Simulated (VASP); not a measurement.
# YSi2Ir2 (P4/nmm) in VASP: single point with LDA

Aim: the single point of YSi2Ir2 with LDA.

Everything below comes from runs of VASP 6.6.1. Logs are shortened: lines on timing, memory, paths and dates and some standing lists are left out, and cuts for length are marked.

**1. The cell of the first run**

Symmetry: P4/nmm, No. 129, tetragonal system. The conventional cell has a = 4.067 Å, b = 4.067 Å, c = 9.702 Å, α = 90.00°, β = 90.00°, γ = 90.00°. Within 4.1 Å of Y (site symmetry 4mm) lie 9 Ir at 3.09 to 3.64 Å and 9 Si at 3.11 to 3.73 Å and 4 Y at 4.07 Å. Within 3.2 Å of Si (site symmetry -4m2) lie 4 Ir at 2.39 Å and 4 Si at 2.88 Å and 4 Y at 3.14 Å. Si (site symmetry 4mm) has 5 Ir at 2.33 to 2.40 Å and 4 Y at 3.11 Å within 3.2 Å. Within 3.2 Å of Ir (site symmetry -4m2) lie 4 Si at 2.40 Å and 4 Ir at 2.88 Å and 4 Y at 3.19 Å. Within 3.1 Å of Ir (site symmetry 4mm) lie 5 Si at 2.33 to 2.39 Å and 4 Y at 3.09 Å.

**2. Single point, LDA**

File INCAR:

```
SYSTEM = YSi2Ir2
PREC = Accurate
ENCUT = 520
EDIFF = 1E-7
ISMEAR = 0
SIGMA = 0.1
LREAL = .FALSE.
LASPH = .TRUE.
NELM = 80
ALGO = Fast
ISIF = 2
LWAVE = .FALSE.
LCHARG = .TRUE.
GGA = CA
LELF = .TRUE.
LVHAR = .TRUE.
NBANDS = 48
```

File KPOINTS:

```
regular mesh
0
G
  10 10 4
  0 0 0
```

File POSCAR:

```
YSi2Ir2
1.0
    4.0672722092      0.0000000000      0.0000000000
    0.0000000000      4.0672722092      0.0000000000
    0.0000000000      0.0000000000      9.7017605444
Y Si Ir
2 4 4
Direct
    0.5000000000      0.0000000000      0.2537212417
    0.0000000000      0.5000000000      0.7462787583
    0.0000000000      0.0000000000      0.5000000000
    0.5000000000      0.5000000000      0.5000000000
    0.5000000000      0.0000000000      0.8688629602
    0.0000000000      0.5000000000      0.1311370398
    0.0000000000      0.0000000000      0.0000000000
    0.5000000000      0.5000000000      0.0000000000
    0.5000000000      0.0000000000      0.6284510852
    0.0000000000      0.5000000000      0.3715489148
```

Potentials or basis: VASP PAW LDA potentials, release 64 (Y_sv, Si, Ir).

The run is started by

```bash
$ cat potpaw_LDA.64/Y_sv/POTCAR potpaw_LDA.64/Si/POTCAR potpaw_LDA.64/Ir/POTCAR > POTCAR
$ mpirun -np 1 vasp_std > vasp.out
```

OUTCAR:

```text
SYSTEM = YSi2Ir2
   PREC = Accurate
   ENCUT = 520
   EDIFF = 1E-7
   ISMEAR = 0
   LREAL = .FALSE.
   LASPH = .TRUE.
   NELM = 80
   ISIF = 2
   GGA = CA

 ion  position               nearest neighbor table
   1  0.500  0.000  0.254-  10 3.09  10 3.09  10 3.09  10 3.09   6 3.11   6 3.11   6 3.11   6 3.11
                             4 3.14   3 3.14   4 3.14   3 3.14   7 3.19   8 3.19   7 3.19   8 3.19
   2  0.000  0.500  0.746-   9 3.09   9 3.09   9 3.09   9 3.09   5 3.11   5 3.11   5 3.11   5 3.11
                             3 3.14   3 3.14   4 3.14   4 3.14   8 3.19   8 3.19   7 3.19   7 3.19
   3  0.000  0.000  0.500-   9 2.39  10 2.39  10 2.39   9 2.39   4 2.88   4 2.88   4 2.88   4 2.88
                             1 3.14   2 3.14   2 3.14   1 3.14
   4  0.500  0.500  0.500-   9 2.39  10 2.39   9 2.39  10 2.39   3 2.88   3 2.88   3 2.88   3 2.88
                             2 3.14   1 3.14   2 3.14   1 3.14
   5  0.500  0.000  0.869-   9 2.33   8 2.40   7 2.40   8 2.40   7 2.40   2 3.11   2 3.11   2 3.11
                             2 3.11   1 3.73
   6  0.000  0.500  0.131-  10 2.33   8 2.40   7 2.40   7 2.40   8 2.40   1 3.11   1 3.11   1 3.11
                             1 3.11   2 3.73
   7  0.000  0.000  0.000-   5 2.40   6 2.40   6 2.40   5 2.40   8 2.88   8 2.88   8 2.88   8 2.88
                             1 3.19   2 3.19   2 3.19   1 3.19
   8  0.500  0.500  0.000-   5 2.40   6 2.40   5 2.40   6 2.40   7 2.88   7 2.88   7 2.88   7 2.88
                             2 3.19   1 3.19   2 3.19   1 3.19
   9  0.500  0.000  0.628-   5 2.33   4 2.39   3 2.39   4 2.39   3 2.39   2 3.09   2 3.09   2 3.09
                             2 3.09   1 3.64
  10  0.000  0.500  0.372-   6 2.33   4 2.39   3 2.39   3 2.39   4 2.39   1 3.09   1 3.09   1 3.09
                             1 3.09   2 3.64

  LATTYP: Found a simple tetragonal cell.
 ALAT       =     4.0672722092
 C/A-ratio  =     2.3853236384

  Lattice vectors:

 A1 = (   4.0672722092,   0.0000000000,   0.0000000000)
 A2 = (   0.0000000000,   4.0672722092,   0.0000000000)
 A3 = (   0.0000000000,   0.0000000000,   9.7017605444)

Analysis of symmetry for initial positions (statically):
=====================================================================
 Subroutine PRICEL returns:
 Original cell was already a primitive cell.

 Routine SETGRP: Setting up the symmetry group for a
 simple tetragonal supercell.

 Subroutine GETGRP returns: Found 16 space group operations
 (whereof  8 operations were pure point group operations)
 out of a pool of 16 trial point group operations.

The static configuration has the point symmetry D_2d.
 The point group associated with its full space group is D_4h.

Analysis of symmetry for dynamics (positions and initial velocities):
=====================================================================
 Subroutine PRICEL returns:
 Original cell was already a primitive cell.

 Routine SETGRP: Setting up the symmetry group for a
 simple tetragonal supercell.

 Subroutine GETGRP returns: Found 16 space group operations
 (whereof  8 operations were pure point group operations)
 out of a pool of 16 trial point group operations.

The dynamic configuration has the point symmetry D_2d.
 The point group associated with its full space group is D_4h.

 Subroutine INISYM returns: Found 16 space group operations
 (whereof  8 operations are pure point group operations),
 and found     1 'primitive' translations

----------------------------------------------------------------------------------------

                                     Primitive cell

  volume of cell :     160.4933

  direct lattice vectors                    reciprocal lattice vectors
     4.067272209  0.000000000  0.000000000     0.245865029  0.000000000  0.000000000
     0.000000000  4.067272209  0.000000000     0.000000000  0.245865029  0.000000000
     0.000000000  0.000000000  9.701760544     0.000000000  0.000000000  0.103074076

  length of vectors
     4.067272209  4.067272209  9.701760544     0.245865029  0.245865029  0.103074076

  position of ions in fractional coordinates (direct lattice)
     0.500000000  0.000000000  0.253721242
     0.000000000  0.500000000  0.746278758
     0.000000000  0.000000000  0.500000000
     0.500000000  0.500000000  0.500000000
     0.500000000  0.000000000  0.868862960
     0.000000000  0.500000000  0.131137040
     0.000000000  0.000000000  0.000000000
     0.500000000  0.500000000  0.000000000
     0.500000000  0.000000000  0.628451085
     0.000000000  0.500000000  0.371548915

  ion indices of the primitive-cell ions
   primitive index   ion index
                 1           1
                 2           2
                 3           3
                 4           4
                 5           5
                 6           6
                 7           7
                 8           8
                 9           9
                10          10

----------------------------------------------------------------------------------------

 KPOINTS: regular mesh

Automatic generation of k-mesh.
 Grid dimensions read from file:
 generate k-points for:   10   10    4

 Generating k-lattice:

  Cartesian coordinates                     Fractional coordinates (reciprocal lattice)
     0.024586503  0.000000000  0.000000000     0.100000000  0.000000000  0.000000000
     0.000000000  0.024586503  0.000000000     0.000000000  0.100000000  0.000000000
     0.000000000  0.000000000  0.025768519     0.000000000  0.000000000  0.250000000

  Length of vectors
     0.024586503  0.024586503  0.025768519

  Shift w.r.t. Gamma in fractional coordinates (k-lattice)
     0.000000000  0.000000000  0.000000000

 Subroutine IBZKPT returns following result:
 ===========================================

 Found     63 irreducible k-points:

 Following reciprocal coordinates:
            Coordinates               Weight
  0.000000  0.000000  0.000000      1.000000
  0.100000  0.000000  0.000000      4.000000
  0.200000  0.000000  0.000000      4.000000
  0.300000  0.000000  0.000000      4.000000
  0.400000  0.000000  0.000000      4.000000
  0.500000  0.000000  0.000000      2.000000
[... 16 lines left out ...]
  0.100000  0.000000  0.250000      8.000000
  0.200000  0.000000  0.250000      8.000000
 [... further k-points ...]
   k-points           NKPTS =     63   k-points in BZ     NKDIM =     63   number of bands    NBANDS=     48
   number of dos      NEDOS =    301   number of ions     NIONS =     10
   total plane-waves  NPLWV =  64800
   dimension x,y,z NGX =    30 NGY =   30 NGZ =   72
   dimension x,y,z NGXF=    60 NGYF=   60 NGZF=  144
   ions per type =               2   4   4
   NGX,Y,Z   is equivalent  to a cutoff of  12.26, 12.26, 12.34 a.u.
   NGXF,Y,Z  is equivalent  to a cutoff of  24.52, 24.52, 24.68 a.u.
 SYSTEM =  YSi2Ir2
   PREC   = accura    normal or accurate (medium, high low for compatibility)
   ISTART =      0    job   : 0-new  1-cont  2-samecut
   ICHARG =      2    charge: 1-file 2-atom 10-const
   ISPIN  =      1    spin polarized calculation?
   LNONCOLLINEAR =      F non collinear calculations
   LSORBIT =      F    spin-orbit coupling
   LASPH  =      T    aspherical Exc in radial PAW
   ENCUT  =  520.0 eV  38.22 Ry    6.18 a.u.   7.56  7.56 18.04*2*pi/ulx,y,z
   NELM   =     80;   NELMIN=  2; NELMDL= -5     # of ELM steps
   EDIFF  = 0.1E-06   stopping-criterion for ELM
   LREAL  =      F    real-space projection
   EDIFFG = 0.1E-05   stopping-criterion for IOM
   NSW    =      0    number of steps for IOM
   IBRION =     -1    ionic relax: 0-MD 1-quasi-New 2-CG
   NFREE  =      0    steps in history (QN), initial steepest desc. (CG)
   ISIF   =      2    stress and relaxation
   ISYM   =      2    0-nonsym 1-usesym 2-fastsym
   POTIM  = 0.5000    time-step for ionic-motion
   TEBEG  =    0.0;   TEEND  =   0.0 temperature during run
   PSTRESS=    0.0 pullay stress
   NELECT =      74.0000    total number of electrons
   NUPDOWN=      -1.0000    fix difference up-down
   EMIN   =  10.00;   EMAX   =-10.00  energy-range for DOS
   EFERMI =   0.00;   METHOD = LEGACY
   ISMEAR =     0;   SIGMA  =   0.10  broadening in eV -4-tet -1-fermi 0-gaus
   EFERMI_NEDOS =   21; number of points for ismear=-14 and -15
   IALGO  =     68    algorithm
   IMIX   =      4    mixing-type and parameters
     AMIX     =   0.40;   BMIX     =  1.00
     AMIX_MAG =   1.60;   BMIX_MAG =  1.00
  volume/ion in A,a.u.               =      16.05       108.31
  Fermi-wavevector in a.u.,A,eV,Ry     =   1.264736  2.390004 21.763281  1.599556
  Thomas-Fermi vector in A             =   2.398025
   LORBIT       =      0    0 simple, 1 ext, 2 COOP (PROOUT), +10 PAW based schemes
   GGA     = CA    functional components
   LHFCALC =     F    Hartree Fock is set to
   AEXX    =    0.0000 exact exchange contribution
   IVDW    =     0    specifies the selected vdW correction
   LEPSILON=     F    determine dielectric tensor
   LRPA    =     F    only Hartree local field effects (RPA)
 non-spin polarized calculation
 RMM-DIIS sequential band-by-band and
 Gauss-broadening in eV      SIGMA  =   0.10
  energy-cutoff  :      520.00
  volume of cell :      160.49
 maximum number of plane-waves:      4346
   NGX = 15   NGY = 15   NGZ = 37

 number of electron      73.9999996 magnetization

 Free energy of the ion-electron system (eV)
  ---------------------------------------------------
  ext. energy  EPLUGINS =         0.00000000
  ---------------------------------------------------
  free energy    TOTEN  =       -90.22292292 eV

  energy without entropy =      -90.19783616  energy(sigma->0) =      -90.21037954

 E-fermi :   8.2893     XC(G=0): -12.1596

 val. band max:        8.2837989301   @ k =   0.0000   0.0000   0.0000
 cond. band min:       8.2903477018   @ k =   0.4000   0.2000   0.5000
 fundamental gap:      0.0065487718
 Fermi energy:         8.2893100174

 k-point     1 :       0.0000    0.0000    0.0000
  band No.  band energies     occupation
      1     -33.7171      2.00000
      2     -33.7165      2.00000
      3     -13.9956      2.00000
      4     -13.9689      2.00000
      5     -13.8371      2.00000
      6     -13.8371      2.00000
[... 40 lines left out ...]
     47      12.0221      0.00000
     48      12.0721      0.00000
[... 1171 lines left out ...]
     47      12.2370      0.00000
     48      12.6206      0.00000

 [... further k-points ...]
[... 5 lines left out ...]
  --------------------------------------------------------------------------------------
  -------------------------------------------------------------------------------------
  Total        0.9470720      0.9470720      0.8946478      0.0000000      0.0000000      0.0000000
  in kB        9.4544565      9.4544565      8.9311149      0.0000000      0.0000000      0.0000000
  external PRESSURE =       9.2800093 kB  Pullay stress =       0.0000000 kB

 VOLUME and BASIS-vectors are now :
 -----------------------------------------------------------------------------
  energy-cutoff  :      520.00
  volume of cell :      160.49
      direct lattice vectors                 reciprocal lattice vectors
     4.067272209  0.000000000  0.000000000     0.245865029  0.000000000  0.000000000
     0.000000000  4.067272209  0.000000000     0.000000000  0.245865029  0.000000000
     0.000000000  0.000000000  9.701760544     0.000000000  0.000000000  0.103074076

 POSITION                                       TOTAL-FORCE (eV/Angst)
 -----------------------------------------------------------------------------------
      2.03364      0.00000      2.46154        -0.000000      0.000000      0.002343
      0.00000      2.03364      7.24022        -0.000000      0.000000     -0.002343
      0.00000      0.00000      4.85088        -0.000000     -0.000000      0.000000
      2.03364      2.03364      4.85088        -0.000000      0.000000      0.000000
      2.03364      0.00000      8.42950         0.000000      0.000000     -0.042394
      0.00000      2.03364      1.27226        -0.000000      0.000000      0.042394
      0.00000      0.00000      0.00000        -0.000000      0.000000      0.000000
      2.03364      2.03364      0.00000         0.000000     -0.000000      0.000000
      2.03364      0.00000      6.09708        -0.000000      0.000000      0.051955
      0.00000      2.03364      3.60468         0.000000      0.000000     -0.051955
 -----------------------------------------------------------------------------------
    total drift:                                0.000000      0.000000     -0.000000

  FREE ENERGIE OF THE ION-ELECTRON SYSTEM (eV)
  ---------------------------------------------------
  free  energy   TOTEN  =       -90.2229229214 eV

  energy  without entropy=      -90.1978361583  energy(sigma->0) =      -90.21037954
```

It took 19 min on 1 thread of Intel Xeon Platinum 8375C at 2.90GHz (Ice Lake), shared host; peak memory 0.49 GiB.

Results:

```yaml
Free_energy: -90.2229 eV
Pressure: 0.9 GPa
Largest_force: 0.052 eV/Å
Band_gap_on_the_k_mesh: zero (bands 37 and 38 overlap by 2.02 eV)
```

Forces in eV/Å, atoms in the order of the input:
```
Y    0.000  0.000  0.002
Y    0.000  0.000 -0.002
Si   0.000  0.000  0.000
Si   0.000  0.000  0.000
Si   0.000  0.000 -0.042
Si   0.000  0.000  0.042
Ir   0.000  0.000  0.000
Ir   0.000  0.000  0.000
Ir   0.000  0.000  0.052
Ir   0.000  0.000 -0.052
```

Levels at points of the mesh, in eV from the Fermi level:
| k point | band 33 | band 34 | band 35 | band 36 | band 37 | band 38 | band 39 | band 40 |
| --- | --- | --- | --- | --- | --- | --- | --- | --- |
| (0.00, 0.00, 0.00) | -0.68 | -0.68 | -0.01 | -0.01 | 0.74 | 0.97 | 1.77 | 2.05 |
| (0.50, 0.00, 0.00) | -2.50 | -2.50 | -0.08 | -0.08 | 0.12 | 0.12 | 0.79 | 0.79 |
| (0.50, 0.50, 0.00) | -2.04 | -2.04 | -1.66 | -1.66 | -1.20 | -1.20 | -1.06 | -1.06 |
| (0.00, 0.00, 0.50) | -0.74 | -0.47 | -0.23 | -0.23 | 0.46 | 0.74 | 1.30 | 2.08 |
| (0.50, 0.00, 0.50) | -2.17 | -2.17 | -0.86 | -0.86 | 0.12 | 0.12 | 1.56 | 1.56 |
| (0.50, 0.50, 0.50) | -2.12 | -2.12 | -1.66 | -1.66 | -1.12 | -1.12 | -0.94 | -0.94 |

Caveat: spin-orbit coupling is left out, which moves the levels of the heavy elements.
